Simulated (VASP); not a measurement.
# Au (Im-3m) in VASP: a series of runs, part 2 of 2

VASP 6.6.1. Earlier steps stand in the parts before.

## Step 3: Single point, LDA

This run uses another cell than the first one, of 15.41 Å³/atom.

INCAR

```
PREC     = Accurate       # precision mode
ENCUT    = 500            # plane-wave cutoff, eV
EDIFF    = 1E-6           # SCF threshold, eV
ISMEAR   = -1             # smearing method
SIGMA    = 0.15           # smearing width, eV
LREAL    = F              # projectors in reciprocal space
LASPH    = T              # aspherical terms in the spheres
NELM     = 120            # most SCF steps
ALGO     = Normal         # electronic algorithm
ISIF     = 2              # what is computed and relaxed
LWAVE    = F              # write WAVECAR
LCHARG   = F              # write CHGCAR
NBANDS   = 12             # bands
GGA_COMPAT= F
```

KPOINTS

```
regular mesh
0
Gamma
  20 20 20
```

POSCAR

```
Au
1.0
   -1.5675186894      1.5675186894      1.5675186894
    1.5675186894     -1.5675186894      1.5675186894
    1.5675186894      1.5675186894     -1.5675186894
Au
1
Direct
    0.0000000000      0.0000000000      0.0000000000
```

Potentials or basis: VASP PAW LDA potentials, release 64 (Au).

The run is started by

```
cat potpaw_LDA.64/Au/POTCAR > POTCAR
mpirun -np 1 vasp_std > vasp.out
```

OUTCAR:

```text
PREC = Accurate
   ENCUT = 500
   EDIFF = 1E-6
   ISMEAR = -1
   LREAL = F
   LASPH = T
   NELM = 120
   ISIF = 2

 ion  position               nearest neighbor table
   1  0.000  0.000  0.000-

  LATTYP: Found a body centered cubic cell.
 ALAT       =     3.1350373788

  Lattice vectors:

 A1 = (  -1.5675186894,   1.5675186894,   1.5675186894)
 A2 = (   1.5675186894,  -1.5675186894,   1.5675186894)
 A3 = (   1.5675186894,   1.5675186894,  -1.5675186894)

Analysis of symmetry for initial positions (statically):
=====================================================================
 Subroutine PRICEL returns:
 Original cell was already a primitive cell.

 Routine SETGRP: Setting up the symmetry group for a
 body centered cubic supercell.

 Subroutine GETGRP returns: Found 48 space group operations
 (whereof 48 operations were pure point group operations)
 out of a pool of 48 trial point group operations.

The static configuration has the point symmetry O_h .

Analysis of symmetry for dynamics (positions and initial velocities):
=====================================================================
 Subroutine PRICEL returns:
 Original cell was already a primitive cell.

 Routine SETGRP: Setting up the symmetry group for a
 body centered cubic supercell.

 Subroutine GETGRP returns: Found 48 space group operations
 (whereof 48 operations were pure point group operations)
 out of a pool of 48 trial point group operations.

The dynamic configuration has the point symmetry O_h .

 Subroutine INISYM returns: Found 48 space group operations
 (whereof 48 operations are pure point group operations),
 and found     1 'primitive' translations

----------------------------------------------------------------------------------------

                                     Primitive cell

  volume of cell :      15.4063

  direct lattice vectors                    reciprocal lattice vectors
[... 110 lines left out ...]
   GGA     = CA    functional components
   LHFCALC =     F    Hartree Fock is set to
   AEXX    =    0.0000 exact exchange contribution
   IVDW    =     0    specifies the selected vdW correction
   LEPSILON=     F    determine dielectric tensor
   LRPA    =     F    only Hartree local field effects (RPA)
 non-spin polarized calculation
  energy-cutoff  :      500.00
  volume of cell :       15.41
 maximum number of plane-waves:       403
   NGX =  9   NGY =  9   NGZ =  9

 number of electron      10.9999996 magnetization

 Free energy of the ion-electron system (eV)
  ---------------------------------------------------
  ext. energy  EPLUGINS =         0.00000000
  ---------------------------------------------------
  free energy    TOTEN  =        -4.36577253 eV

  energy without entropy =       -4.34882155  energy(sigma->0) =       -4.35729704

 E-fermi :  11.0991     XC(G=0): -13.5771

 val. band max:       11.0516392361   @ k =  -0.3000   0.4500   0.1000
 cond. band min:      11.1161884080   @ k =  -0.4500   0.5000   0.0500
 fundamental gap:      0.0645491719
 Fermi energy:        11.0990752345

 k-point     1 :       0.0000    0.0000    0.0000
  band No.  band energies     occupation
      1       0.0724      2.00000
      2       5.5919      2.00000
      3       5.5919      2.00000
      4       5.5919      2.00000
      5       7.9001      2.00000
      6       7.9001      2.00000
      7      27.5164      0.00000
      8      27.5164      0.00000
      9      27.5164      0.00000
     10      37.2362      0.00000
     11      37.2388      0.00000
     12      37.2938      0.00000
[... 331 lines left out ...]
 k-point    24 :       0.2500    0.1000    0.0000
  band No.  band energies     occupation
      1       2.8676      2.00000
      2       4.7599      2.00000
      3       5.7265      2.00000
      4       7.4592      2.00000
      5       8.1126      2.00000
      6       8.5646      2.00000
      7      21.8916      0.00000
      8      25.1086      0.00000
      9      27.7193      0.00000
     10      31.1229      0.00000
     11      34.6618      0.00000
     12      35.2715      0.00000

 [... further k-points ...]

------------------------ aborting loop because EDIFF is reached ----------------------------------------

  FORCE on cell =-STRESS in cart. coord.  units (eV):
  Direction    XX          YY          ZZ          XY          YZ          ZX
  --------------------------------------------------------------------------------------
  -------------------------------------------------------------------------------------
  Total        1.7962495      1.7962495      1.7962495     -0.0000000     -0.0000000      0.0000000
  in kB      186.8009405    186.8009405    186.8009405     -0.0000000     -0.0000000      0.0000000
  external PRESSURE =     186.8009405 kB  Pullay stress =       0.0000000 kB

 VOLUME and BASIS-vectors are now :
 -----------------------------------------------------------------------------
  energy-cutoff  :      500.00
  volume of cell :       15.41
      direct lattice vectors                 reciprocal lattice vectors
    -1.567518689  1.567518689  1.567518689     0.000000000  0.318975463  0.318975463
     1.567518689 -1.567518689  1.567518689     0.318975463  0.000000000  0.318975463
     1.567518689  1.567518689 -1.567518689     0.318975463  0.318975463  0.000000000

 POSITION                                       TOTAL-FORCE (eV/Angst)
 -----------------------------------------------------------------------------------
      0.00000      0.00000      0.00000         0.000000      0.000000     -0.000000
 -----------------------------------------------------------------------------------
    total drift:                                0.000000     -0.000000      0.000000

  FREE ENERGIE OF THE ION-ELECTRON SYSTEM (eV)
  ---------------------------------------------------
  free  energy   TOTEN  =        -4.3657725287 eV

  energy  without entropy=       -4.3488215512  energy(sigma->0) =       -4.35729704
```

OSZICAR:

```text
N       E                     dE             d eps       ncg     rms          rms(c)
DAV:   1     0.471492287856E+02    0.47149E+02   -0.55162E+03  6480   0.797E+02
DAV:   2    -0.405225472840E+01   -0.51201E+02   -0.48543E+02  7328   0.189E+02
DAV:   3    -0.469966663322E+01   -0.64741E+00   -0.64701E+00  7356   0.202E+01
DAV:   4    -0.470164280232E+01   -0.19762E-02   -0.19761E-02  7048   0.129E+00
DAV:   5    -0.470165534929E+01   -0.12547E-04   -0.12546E-04  7356   0.969E-02    0.127E+01
DAV:   6    -0.440108408699E+01    0.30057E+00   -0.73057E-01  6844   0.693E+00    0.764E+00
DAV:   7    -0.436976510317E+01    0.31319E-01   -0.89769E-02  7184   0.239E+00    0.311E+00
DAV:   8    -0.436577416387E+01    0.39909E-02   -0.33498E-03  6848   0.577E-01    0.291E-01
DAV:   9    -0.436577187185E+01    0.22920E-05   -0.13279E-05  6936   0.336E-02    0.159E-02
DAV:  10    -0.436577252867E+01   -0.65682E-06   -0.10282E-06  6892   0.706E-03
   1 F= -.43657725E+01 E0= -.43572970E+01  d E =-.169510E-01
```

Wall time 22 s (1 thread of Intel Xeon (Emerald Rapids), shared host); peak memory 0.15 GiB.

What came out:

| Quantity | Value |
| --- | --- |
| Free energy | -4.3658 eV |
| Pressure | 18.7 GPa |
| Band gap on the k mesh | zero (an odd number of electrons rules out a gap without spin polarisation) |

Levels at points of the mesh, in eV from the Fermi level:
| k point | band 2 | band 3 | band 4 | band 5 | band 6 | band 7 | band 8 | band 9 | band 10 | band 11 |
| --- | --- | --- | --- | --- | --- | --- | --- | --- | --- | --- |
| (0.00, 0.00, 0.00) | -5.51 | -5.51 | -5.51 | -3.20 | -3.20 | 16.42 | 16.42 | 16.42 | 26.14 | 26.14 |
| (0.50, 0.00, 0.00) | -6.81 | -3.36 | -2.93 | -1.32 | -1.13 | 4.21 | 12.33 | 14.56 | 23.37 | 23.49 |
| (0.50, 0.50, 0.50) | -7.86 | -1.79 | -1.79 | -1.79 | 6.34 | 6.34 | 6.34 | 10.99 | 17.29 | 17.29 |

Caveat: the cell stands under pressure; spin-orbit coupling is left out, which moves the levels of the heavy elements.

## Step 4: Relaxation of cell and atoms, LDA, target pressure 18 GPa, at which the enthalpy is minimised

This run uses another cell than the first one, of 16.07 Å³/atom.

INCAR

```
PREC = Accurate
ENCUT = 500
EDIFF = 1E-7
ISMEAR = -1
SIGMA = 0.15
LREAL = False
LASPH = True
NELM = 120
ALGO = Normal
ISIF = 3
LWAVE = False
LCHARG = False
IBRION = 2
NSW = 80
EDIFFG = -0.001
PSTRESS = 180.0
GGA_COMPAT = False
NELMIN = 4
```

KPOINTS is that of step 3.

POSCAR

```
Au
1.0
   -1.5898538608      1.5898538608      1.5898538608
    1.5898538608     -1.5898538608      1.5898538608
    1.5898538608      1.5898538608     -1.5898538608
Au
1
Direct
    0.0000000000      0.0000000000      0.0000000000
```

The run is started by

```
cat potpaw_LDA.64/Au/POTCAR > POTCAR
mpirun -np 1 vasp_std > vasp.out
```

Run time: 2.1 min. Hardware: 1 thread of Intel Xeon 8481C, shared host; peak memory 0.16 GiB.

Results (log left out):

```
Free energy                                                : -4.3703 eV
Relaxed volume                                             : 15.44 Å³/atom
Relaxed cell                                               : a = 2.717 Å, b = 2.717 Å, c = 2.717 Å, α = 109.47°, β = 109.47°, γ = 109.47°
Space group after relaxing (to 0.1 Å)                      : Im-3m (No. 229)
Energy change on relaxing (the run minimises the enthalpy) : +49.7 meV/atom
Ionic steps                                                : 9
Pressure after relaxing                                    : 18.0 GPa
Band gap on the k mesh                                     : zero (an odd number of electrons rules out a gap without spin polarisation)
```

Step by step:
```
step  energy change (eV)  largest force (eV/Å)  pressure (GPa)  volume (Å³)
   1              0.0000                0.0000            7.58        16.07
   2              0.4459                0.0000           62.57        13.76
   3              0.0466                0.0000           17.49        15.47
   4              0.0491                0.0000           17.90        15.45
   5              0.0505                0.0000           18.12        15.43
   6              0.0479                0.0000           17.72        15.46
   7              0.0497                0.0000           17.99        15.44
   8              0.0497                0.0000           18.01        15.44
   9              0.0497                0.0000           18.01        15.44
```

Final structure:
```
Au
1.0
    -1.56870    1.56870    1.56870
     1.56870   -1.56870    1.56870
     1.56870    1.56870   -1.56870
Au
1
Cartesian
  0.0000 0.0000 0.0000
```

Levels at points of the mesh, in eV from the Fermi level:
| k point | band 2 | band 3 | band 4 | band 5 | band 6 | band 7 | band 8 | band 9 |
| --- | --- | --- | --- | --- | --- | --- | --- | --- |
| (0.00, 0.00, 0.00) | -5.49 | -5.49 | -5.49 | -3.19 | -3.19 | 16.42 | 16.42 | 16.42 |
| (0.50, 0.00, 0.00) | -6.79 | -3.36 | -2.92 | -1.32 | -1.12 | 4.20 | 12.33 | 14.54 |
| (0.50, 0.50, 0.50) | -7.84 | -1.79 | -1.79 | -1.79 | 6.34 | 6.34 | 6.34 | 10.96 |

Caveat: the cell is relaxed towards a set pressure, so the run minimises the enthalpy, not the energy; spin-orbit coupling is left out, which moves the levels of the heavy elements.

## Step 5: The runs side by side

```tsv
task	cell	k mesh	smearing	gap on the mesh (eV)	pressure (GPa)
single point	a = 2.783 Å, angles 109.5°, 1 atom	8 × 8 × 8	gaussian 0.1 eV	none	0.5
single point	a = 2.715 Å, angles 109.5°, 1 atom	20 × 20 × 20	fermi-dirac 0.15 eV	none	18.7
relaxation of cell and atoms	relaxed to 18 GPa from a = 2.754 Å, angles 109.5°, 1 atom	20 × 20 × 20	fermi-dirac 0.15 eV	none	18.0
```

Alike in all rows: level LDA; potentials or basis VASP PAW LDA potentials, release 64 (Au); no spin polarisation; cutoff (eV) 500.

Caveats: spin-orbit coupling is left out, which moves the levels of the heavy elements; the cell stands under pressure (at least some runs); the cell is relaxed towards a set pressure, so the run minimises the enthalpy, not the energy (at least some runs).

Absolute energies hang on the potentials; compare differences alone.

The gap in the log of VASP goes by the Fermi energy; the results here count the filled bands.